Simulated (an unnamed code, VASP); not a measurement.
BP: VASP beside the unnamed code

```
CELL_PARAMETERS angstrom
0.00000 2.22268 2.22268
2.22268 0.00000 2.22268
2.22268 2.22268 0.00000
ATOMIC_POSITIONS crystal
B 0.00000 0.00000 0.00000
P 0.25000 0.25000 0.25000
```

Change from the starting cell: volume scaled by 0.94, ions relaxed.

Alike in both runs: functional PBE; k mesh 16 × 16 × 16; occupations fermi-dirac, width 0.02 eV; no spin polarisation.

The unnamed code relaxed the structure, and its values are those at the end. VASP's run is a single point on that final structure, the one shown.

```csv
,VASP,unnamed code
version,VASP 6.6.1,unnamed code
potentials or method,"VASP PAW PBE potentials, release 64 (B, P)","plane-wave PAW, scalar-relativistic"
plane-wave cutoff (eV),500,420
valence electrons in the cell,8,8
```

The unnamed code gave:

- gap on the k mesh at the Fermi level (eV): 1.15
- pressure (GPa): 12.7

Which values does VASP return?

gap on the k mesh at the Fermi level (eV): 1.15; pressure (GPa): 12.4.

The unnamed code's warnings: stress scf threshold loose.

How long it took:

|  | VASP | unnamed code |
| --- | --- | --- |
| wall time | not given | 19 s |
| run on | 1 core | 1 thread |
| processor | Intel Xeon 6975P-C (Granite Rapids) | Intel Xeon at 2.5 GHz (Skylake/Cascade Lake) |
| launch command | `mpirun -np 1 vasp_std > vasp.out` | `dft run input.yaml --threads 1 --pin off --max-ram 3072MiB --backend cpu --events-out ev --progress --plain --runs-dir out` |

Each time is that of a single run on a host shared with other jobs, which can slow it. The unnamed code's time covers its whole relaxation. The unnamed code was a development build.
